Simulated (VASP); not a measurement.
# CaF2 in VASP: further runs, part 2 of 2

VASP 6.6.1. The steps go on from the part before.

### Step 3. Single point, r2SCAN

File POSCAR:

```
CaF2
1.0
   -0.0273100000      2.7173450000      2.7173450000
    2.7173450000     -0.0273100000      2.7173450000
    2.7173450000      2.7173450000     -0.0273100000
Ca F
1 2
Direct
    0.0000000000      0.0000000000      0.0000000000
    0.2500000000      0.2500000000      0.2500000000
    0.7500000000      0.7500000000      0.7500000000
```

File INCAR.step1:

```
SYSTEM = CaF2
ALGO     = Normal         ! electronic algorithm
EDIFF    = 1E-5           ! SCF threshold, eV
ENCUT    = 660            ! plane-wave cutoff, eV
GGA      = PE             ! functional
GGA_COMPAT= .False.      
ISMEAR   = 0              ! smearing method
LASPH    = .True.         ! aspherical terms in the spheres
LCHARG   = .False.        ! write CHGCAR
LREAL    = .False.        ! projectors in reciprocal space
LWAVE    = .True.         ! write WAVECAR
NBANDS   = 19             ! bands
NELM     = 120            ! most SCF steps
PREC     = Accurate       ! precision mode
SIGMA    = 0.05           ! smearing width, eV
```

File INCAR.step2:

```
SYSTEM = CaF2
ALGO     = Normal         ! electronic algorithm
EDIFF    = 1E-6           ! SCF threshold, eV
ENCUT    = 660            ! plane-wave cutoff, eV
GGA_COMPAT= .False.      
ISIF     = 2              ! what is computed and relaxed
ISMEAR   = 0              ! smearing method
ISTART   = 1            
LASPH    = .True.         ! aspherical terms in the spheres
LCHARG   = .False.        ! write CHGCAR
LMIXTAU  = .True.       
LREAL    = .False.        ! projectors in reciprocal space
LWAVE    = .False.        ! write WAVECAR
METAGGA  = R2SCAN         ! meta-GGA
NBANDS   = 19             ! bands
NELM     = 120            ! most SCF steps
PREC     = Accurate       ! precision mode
SIGMA    = 0.05           ! smearing width, eV
```

File KPOINTS:

```
k-points
0
Gamma
  6 6 6
  0 0 0
```

Potentials or basis: VASP PAW PBE potentials, release 64 (Ca_sv, F).

Launch:

```sh
$ cat potpaw_PBE.64/Ca_sv/POTCAR potpaw_PBE.64/F/POTCAR > POTCAR
$ cp INCAR.step1 INCAR
$ mpirun -np 1 vasp_std > vasp.out
$ cp INCAR.step2 INCAR
$ mpirun -np 1 vasp_std > vasp.out
```

Run time: 86 s. Hardware: 1 thread of Intel Xeon 8259CL, shared host; peak memory 0.21 GiB.

It converged, with:

```
Free energy            : -25.9581 eV
Pressure               : -0.7 GPa
Largest force          : 0.055 eV/Å
Band gap on the k mesh : 7.95 eV (least direct gap 8.21 eV)
```

Forces on the atoms (eV/Å):
```
Ca   0.000  0.000  0.000
F    0.032  0.032  0.032
F   -0.032 -0.032 -0.032
```

Stress tensor (GPa, compression positive):
```
-0.68  0.47  0.47
 0.47 -0.68  0.47
 0.47  0.47 -0.68
```

Levels at points of the mesh, in eV from the valence-band top:
```csv
k point,band 10,band 11,band 12,band 13,band 14,band 15
"(0.00, 0.00, 0.00)",-0.27,-0.25,-0.25,7.95,10.01,10.01
"(0.50, 0.00, 0.00)",-1.24,-0.84,-0.82,10.17,10.23,10.66
"(0.50, 0.50, 0.00)",-0.38,-0.33,0.00,8.76,10.44,10.94
"(0.50, 0.50, 0.50)",-1.23,-0.84,-0.84,10.21,10.21,10.69
```

Caveat: the PAW data sets were made with another functional, which shifts forces and pressure a little. A k mesh can miss the band edges.

### Step 4. Single point, r2SCAN

File POSCAR:

```
CaF2
1.0
   -0.0136550000      2.7241725000      2.7241725000
    2.7241725000     -0.0136550000      2.7241725000
    2.7241725000      2.7241725000     -0.0136550000
Ca F
1 2
Direct
    0.0000000000      0.0000000000      0.0000000000
    0.2500000000      0.2500000000      0.2500000000
    0.7500000000      0.7500000000      0.7500000000
```

File INCAR.step1:

```
PREC     = Accurate       # precision mode
ENCUT    = 660            # plane-wave cutoff, eV
ISMEAR   = 0              # smearing method
SIGMA    = 0.05           # smearing width, eV
LREAL    = F              # projectors in reciprocal space
LASPH    = T              # aspherical terms in the spheres
NELM     = 120            # most SCF steps
NBANDS   = 19             # bands
GGA      = PE             # functional
ALGO     = Normal         # electronic algorithm
EDIFF    = 1E-5           # SCF threshold, eV
LWAVE    = T              # write WAVECAR
LCHARG   = F              # write CHGCAR
GGA_COMPAT= F
```

File INCAR.step2:

```
PREC     = Accurate       # precision mode
ENCUT    = 660            # plane-wave cutoff, eV
EDIFF    = 1E-6           # SCF threshold, eV
ISMEAR   = 0              # smearing method
SIGMA    = 0.05           # smearing width, eV
LREAL    = F              # projectors in reciprocal space
LASPH    = T              # aspherical terms in the spheres
NELM     = 120            # most SCF steps
ALGO     = Normal         # electronic algorithm
ISIF     = 2              # what is computed and relaxed
LWAVE    = F              # write WAVECAR
LCHARG   = T              # write CHGCAR
METAGGA  = R2SCAN         # meta-GGA
LMIXTAU  = T            
LELF     = T              # ELF
LVHAR    = T            
NBANDS   = 19             # bands
ISTART   = 1            
GGA_COMPAT= F
```

File KPOINTS:

```
Automatic mesh
0
Gamma
  6 6 6
```

Launch:

```sh
$ cat potpaw_PBE.64/Ca_sv/POTCAR potpaw_PBE.64/F/POTCAR > POTCAR
$ cp INCAR.step1 INCAR
$ mpirun -np 1 vasp_std > vasp.out
$ cp INCAR.step2 INCAR
$ mpirun -np 1 vasp_std > vasp.out
```

Run time: 88 s. Hardware: 1 thread of Intel Xeon 8259CL, shared host; peak memory 0.21 GiB.

Results (log left out):

| Quantity | Value |
| --- | --- |
| Free energy | -25.9594 eV |
| Pressure | -0.7 GPa |
| Largest force | 0.027 eV/Å |
| Band gap on the k mesh | 7.95 eV (least direct gap 8.21 eV) |

Forces in eV/Å, atoms in the order of the input:
```
Ca   0.000  0.000  0.000
F    0.015  0.015  0.015
F   -0.015 -0.015 -0.015
```

Stress tensor (GPa, compression positive):
```
-0.71  0.23  0.23
 0.23 -0.71  0.23
 0.23  0.23 -0.71
```

Levels at points of the mesh, in eV from the valence-band top:
```tsv
k point	band 10	band 11	band 12	band 13	band 14	band 15
(0.00, 0.00, 0.00)	-0.26	-0.26	-0.26	7.95	10.01	10.01
(0.50, 0.00, 0.00)	-1.24	-0.84	-0.83	10.18	10.22	10.66
(0.50, 0.50, 0.00)	-0.37	-0.34	0.00	8.76	10.44	10.93
(0.50, 0.50, 0.50)	-1.23	-0.84	-0.84	10.20	10.20	10.68
```

Caveat: the PAW data sets were made with another functional, which shifts forces and pressure a little. r2SCAN opens gaps a little over a GGA but as a rule still falls short of measured ones.

### Step 5. Single point, r2SCAN

File POSCAR:

```
CaF2
1.0
    0.0136550000      2.7378275000      2.7378275000
    2.7378275000      0.0136550000      2.7378275000
    2.7378275000      2.7378275000      0.0136550000
Ca F
1 2
Direct
    0.0000000000      0.0000000000      0.0000000000
    0.2500000000      0.2500000000      0.2500000000
    0.7500000000      0.7500000000      0.7500000000
```

File INCAR.step1:

```
ALGO = Normal ; EDIFF = 1E-5
ENCUT = 660 ; GGA = PE
GGA_COMPAT = F ; ISMEAR = 0
LASPH = T ; LCHARG = F
LREAL = F ; LWAVE = T
NBANDS = 19 ; NELM = 120
PREC = Accurate ; SIGMA = 0.05
```

File INCAR.step2:

```
ALGO = Normal ; EDIFF = 1E-6
ENCUT = 660 ; GGA_COMPAT = F
ISIF = 2 ; ISMEAR = 0
ISTART = 1 ; LASPH = T
LCHARG = F ; LMIXTAU = T
LREAL = F ; LWAVE = F
METAGGA = R2SCAN ; NBANDS = 19
NELM = 120 ; PREC = Accurate
SIGMA = 0.05
```

File KPOINTS:

```
k-points
0
Gamma
  6 6 6
```

Launch:

```sh
$ cat potpaw_PBE.64/Ca_sv/POTCAR potpaw_PBE.64/F/POTCAR > POTCAR
$ cp INCAR.step1 INCAR
$ mpirun -np 1 vasp_std > vasp.out
$ cp INCAR.step2 INCAR
$ mpirun -np 1 vasp_std > vasp.out
```

It took 89 s on 1 thread of Intel Xeon 8259CL, shared host; peak memory 0.2 GiB.

Results (log left out):

```yaml
Free_energy: -25.9595 eV
Pressure: -0.7 GPa
Largest_force: 0.025 eV/Å
Band_gap_on_the_k_mesh: 7.95 eV (least direct gap 8.20 eV)
```

Forces in eV/Å, atoms in the order of the input:
```
Ca   0.000  0.000  0.000
F   -0.014 -0.014 -0.014
F    0.014  0.014  0.014
```

Stress tensor (GPa, compression positive):
```
-0.71 -0.22 -0.22
-0.22 -0.71 -0.22
-0.22 -0.22 -0.71
```

Levels at points of the mesh, in eV from the valence-band top:
| k point | band 8 | band 9 | band 10 | band 11 | band 12 | band 13 | band 14 | band 15 | band 16 | band 17 |
| --- | --- | --- | --- | --- | --- | --- | --- | --- | --- | --- |
| (0.00, 0.00, 0.00) | -2.09 | -2.09 | -0.26 | -0.26 | -0.25 | 7.95 | 10.01 | 10.01 | 12.13 | 12.18 |
| (0.50, 0.00, 0.00) | -1.50 | -1.27 | -1.24 | -0.84 | -0.83 | 10.19 | 10.22 | 10.67 | 11.23 | 11.85 |
| (0.50, 0.50, 0.00) | -1.66 | -1.64 | -0.37 | -0.34 | 0.00 | 8.76 | 10.44 | 10.93 | 11.78 | 11.81 |
| (0.50, 0.50, 0.50) | -1.50 | -1.26 | -1.25 | -0.83 | -0.83 | 10.20 | 10.20 | 10.66 | 11.22 | 11.90 |

Caveat: the PAW data sets were made with another functional, which shifts forces and pressure a little. r2SCAN opens gaps a little over a GGA but as a rule still falls short of measured ones.

### Step 6. Single point, r2SCAN

File POSCAR:

```
CaF2
1.0
    0.0273100000      2.7446550000      2.7446550000
    2.7446550000      0.0273100000      2.7446550000
    2.7446550000      2.7446550000      0.0273100000
Ca F
1 2
Direct
    0.0000000000      0.0000000000      0.0000000000
    0.2500000000      0.2500000000      0.2500000000
    0.7500000000      0.7500000000      0.7500000000
```

File INCAR.step1:

```
SYSTEM = CaF2
  PREC = Accurate
  ENCUT = 660
  ISMEAR = 0
  SIGMA = 0.05
  LREAL = .False.
  LASPH = .True.
  NELM = 120
  NBANDS = 19
  GGA = PE
  ALGO = Normal
  EDIFF = 1E-5
  LWAVE = .True.
  LCHARG = .False.
  GGA_COMPAT = .False.
```

File INCAR.step2:

```
SYSTEM = CaF2
  PREC = Accurate
  ENCUT = 660
  EDIFF = 1E-6
  ISMEAR = 0
  SIGMA = 0.05
  LREAL = .False.
  LASPH = .True.
  NELM = 120
  ALGO = Normal
  ISIF = 2
  LWAVE = .False.
  LCHARG = .True.
  METAGGA = R2SCAN
  LMIXTAU = .True.
  LELF = .True.
  LVHAR = .True.
  NBANDS = 19
  ISTART = 1
  GGA_COMPAT = .False.
```

File KPOINTS:

```
Automatic mesh
0
Gamma
  6 6 6
  0 0 0
```

Potentials or basis: VASP PAW PBE potentials, release 64 (Ca_sv, F).

Launch:

```sh
$ cat potpaw_PBE.64/Ca_sv/POTCAR potpaw_PBE.64/F/POTCAR > POTCAR
$ cp INCAR.step1 INCAR
$ mpirun -np 1 vasp_std > vasp.out
$ cp INCAR.step2 INCAR
$ mpirun -np 1 vasp_std > vasp.out
```

It took 2.2 min on 1 thread of Intel Xeon 8259CL, shared host; peak memory 0.23 GiB.

The run converged. Its results:

| Property | Result |
| --- | --- |
| Free energy | -25.9584 eV |
| Pressure | -0.7 GPa |
| Largest force | 0.047 eV/Å |
| Band gap on the k mesh | 7.95 eV (least direct gap 8.20 eV) |

Forces on the atoms (eV/Å):
```
Ca   0.000  0.000  0.000
F   -0.027 -0.027 -0.027
F    0.027  0.027  0.027
```

Stress tensor (GPa, compression positive):
```
-0.69 -0.43 -0.43
-0.43 -0.69 -0.43
-0.43 -0.43 -0.69
```

Levels at points of the mesh, in eV from the valence-band top:
```tsv
k point	band 9	band 10	band 11	band 12	band 13	band 14	band 15	band 16
(0.00, 0.00, 0.00)	-2.09	-0.26	-0.26	-0.25	7.95	10.01	10.01	12.10
(0.50, 0.00, 0.00)	-1.27	-1.24	-0.85	-0.83	10.17	10.24	10.67	11.24
(0.50, 0.50, 0.00)	-1.63	-0.38	-0.33	0.00	8.76	10.44	10.94	11.76
(0.50, 0.50, 0.50)	-1.26	-1.25	-0.83	-0.83	10.20	10.20	10.65	11.21
```

Caveat: the PAW data sets were made with another functional, which shifts forces and pressure a little.

### Step 7. Overview

```tsv
cell	gap on the mesh (eV)	pressure (GPa)	largest force (eV/Å)
a = 3.862 Å, angles 60.0°, 3 atoms	7.95	-0.7	-
a = 3.843 Å, angles 60.7°, 3 atoms	7.95	-0.7	0.06
a = 3.853 Å, angles 60.3°, 3 atoms	7.95	-0.7	0.03
a = 3.872 Å, angles 59.7°, 3 atoms	7.95	-0.7	0.02
a = 3.882 Å, angles 59.3°, 3 atoms	7.95	-0.7	0.05
```

Alike in all rows: task single point; level r2SCAN; potentials or basis VASP PAW PBE potentials, release 64 (Ca_sv, F); no spin polarisation; k mesh 6 × 6 × 6; cutoff (eV) 660; smearing gaussian 0.05 eV.

Caveats: the PAW data sets were made with another functional, which shifts forces and pressure a little.

Total energies depend on the potentials used, so only differences within one code and one set of settings carry meaning.
